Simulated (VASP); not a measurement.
Here is a VASP 6.6.1 calculation.

Contents of INCAR:

```
PREC = Accurate ; ENCUT = 600
EDIFF = 1E-6 ; ISMEAR = -1
SIGMA = 0.02 ; LREAL = F
LASPH = T ; NELM = 80
ALGO = Normal ; ISIF = 3
LWAVE = F ; LCHARG = F
GGA = CA ; IBRION = 2
NSW = 80 ; EDIFFG = -0.005
```

KPOINTS

```
Automatic mesh
0
Gamma
  10 10 10
```

Contents of POSCAR:

```
NbAs
1.0
   -1.7362734856      1.7362734856      5.8797264817
    1.7362734856     -1.7362734856      5.8797264817
    1.7362734856      1.7362734856     -5.8797264817
Nb As
2 2
Direct
   -0.0010689457     -0.0010689457      0.0000000000
    0.7489310543      0.2489310543      0.5000000000
    0.4170689457      0.4170689457      0.0000000000
    0.1670689457      0.6670689457      0.5000000000
```

Potentials or basis: VASP PAW LDA potentials, release 64 (Nb_sv, As).

Launch:

```console
$ cat potpaw_LDA.64/Nb_sv/POTCAR potpaw_LDA.64/As/POTCAR > POTCAR
$ mpirun -np 1 vasp_std > vasp.out
```

Problem. Predict the relaxed volume.

Solution. 16.87 Å³/atom.

Problem. Estimate the relaxed cell.

Solution. a = 6.256 Å, b = 6.256 Å, c = 6.256 Å, α = 148.27°, β = 148.27°, γ = 45.48°.

Problem. What does it give for the space group after relaxing (to 0.1 Å)?

Solution. I4_1md (No. 109).

Problem. What does it give for the band gap on the k mesh?

Solution. Zero (bands 18 and 19 overlap by 0.02 eV).

Final structure:
```
CELL_PARAMETERS angstrom
-1.71000 1.71000 5.76978
1.71000 -1.71000 5.76978
1.71000 1.71000 -5.76978
ATOMIC_POSITIONS crystal
Nb 0.99877 0.99877 0.00000
Nb 0.74877 0.24877 0.50000
As 0.41723 0.41723 0.00000
As 0.16723 0.66723 0.50000
```

LDA usually gives volumes a few per cent too small. Zero-point motion and thermal expansion aren't in these numbers.

Cost: the LDA cell relaxation behind this (4 atoms in its input) needed 65 min of wall time on one MPI rank of Intel Xeon Platinum 8259CL (Skylake/Cascade Lake). The host was shared, so the time is rough.
